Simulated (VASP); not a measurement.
Here is a VASP 6.6.1 calculation.

Contents of INCAR:

```
PREC = Accurate
ENCUT = 500
EDIFF = 1E-6
ISMEAR = 0
SIGMA = 0.1
LREAL = False
LASPH = True
NELM = 200
ALGO = Normal
ISIF = 2
LWAVE = False
LCHARG = False
ISPIN = 2
MAGMOM = 0 0
LORBIT = 11
GGA = PE
NBANDS = 23
GGA_COMPAT = False
```

The input KPOINTS:

```
regular mesh
0
Gamma
  6 6 4
```

Contents of POSCAR:

```
Hg
1.0
    3.4618096384      0.0000000000      0.0000000000
   -1.7309048192      2.9980150899      0.0000000000
    0.0000000000      0.0000000000      5.4875482800
Hg
2
Direct
    0.6666666667      0.3333333333      0.7500000000
    0.3333333333      0.6666666667      0.2500000000
```

Potentials or basis: VASP PAW PBE potentials, release 64 (Hg).

Command:

```sh
$ cat potpaw_PBE.64/Hg/POTCAR > POTCAR
$ mpirun -np 1 vasp_std > vasp.out
```

Problem. Predict the net moment.

Solution. 0.00 μB per cell.

Problem. Predict the band gap on the k mesh.

Solution. Zero (filled and empty bands overlap).

Problem. What does it give for the pressure?

Solution. 1.3 GPa.

Stress tensor (GPa, compression positive):
```
1.18 0.00 0.00
0.00 1.18 0.00
0.00 0.00 1.46
```

Caveat: spin-orbit coupling is left out, which moves the levels of the heavy elements.

Timing: the PBE single point behind this (2 atoms in its input) took 59 s of wall time on one MPI rank of Intel Xeon Platinum 8259CL (Skylake/Cascade Lake). The host was shared with other jobs, which can slow a run.
